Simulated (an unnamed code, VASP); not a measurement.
Two plane-wave programs on SnO

File INCAR:

```
PREC = Accurate
ENCUT = 520
EDIFF = 1E-6
ISMEAR = 0
SIGMA = 0.05
LREAL = False
LASPH = True
NELM = 60
ALGO = Normal
ISIF = 2
LWAVE = False
LCHARG = False
GGA = PE
NBANDS = 28
```

File KPOINTS:

```
Automatic mesh
0
Gamma
  10 10 8
```

File POSCAR:

```
SnO
1.0
    3.8681707514      0.0000000000      0.0000000000
    0.0000000000      3.8681707514      0.0000000000
    0.0000000000      0.0000000000      5.0672768981
Sn O
2 2
Direct
    0.0000000000      0.5000000000      0.2287361932
    0.5000000000      0.0000000000      0.7712638068
    0.0000000000      0.0000000000      0.0029601698
    0.5000000000      0.5000000000     -0.0029601698
```

Input for the unnamed code:

```yaml
crystal:
  lattice:
    - [3.8681707514, 0.0, 0.0]
    - [0.0, 3.8681707514, 0.0]
    - [0.0, 0.0, 5.0672768981]
  atoms:
    - { symbol: Sn, position: [0.0, 0.5, 0.2287361932] }
    - { symbol: Sn, position: [0.5, 0.0, 0.7712638068] }
    - { symbol: O, position: [0.0, 0.0, 0.0029601698] }
    - { symbol: O, position: [0.5, 0.5, -0.0029601698] }
basis:
  ecutwfc: 420
kpoints:
  mp_grid: { grid: [10, 10, 8] }
hamiltonian:
  xc: pbe
scf:
  occupations: { method: gaussian, width: 0.05 }
output:
  forces: true
  stress: true
  eigenvalues: true
```

Change from the starting cell: mode 9 (326.6 1/cm) frozen in, largest displacement +0.015 Å.

Alike in both runs: task single point; functional PBE; k mesh 10 × 10 × 8; occupations gaussian, width 0.05 eV; no spin polarisation.

```csv
,VASP,unnamed code
version,VASP 6.6.1,unnamed code
potentials or method,"VASP PAW PBE potentials, release 64 (Sn_d, O)","scalar-relativistic, plane waves, PAW"
plane-wave cutoff (eV),520,420
valence electrons in the cell,40,40
```

|  | VASP | unnamed code | unnamed code less VASP |
| --- | --- | --- | --- |
| gap on the k mesh at the Fermi level (eV) | 0.50 | 0.50 | -0.007 |
| least direct gap on the mesh (eV) | 1.91 | 1.94 | +0.030 |
| pressure (GPa) | 0.2 | 0.0 | -0.18 |
| traceless stress, the component that is largest in VASP (GPa) | -0.41 | -0.38 | +0.027 |
| rms of the force components (eV/Å) | 0.051 | 0.038 | -0.0125 |

Atom by atom the forces differ by 0.031 eV/Å (rms over components).

Time and hardware:

|  | unnamed code | VASP |
| --- | --- | --- |
| wall time | 24 s | not given |
| run on | 2 threads | 1 core |
| processor | Intel Xeon at 2.5 GHz (Skylake/Cascade Lake) | Intel Xeon Platinum 8488C (Sapphire Rapids) |
| launch command | `dft run input.yaml --threads 2 --pin off --max-ram 5120MiB --backend cpu --events-out ev --progress --plain --runs-dir out` | `mpirun -np 1 vasp_std > vasp.out` |

Each run was timed once on a host shared with other jobs, which can slow it. A time includes anything else that the run computed. The unnamed code was a development build. These times show the scale of the cost.
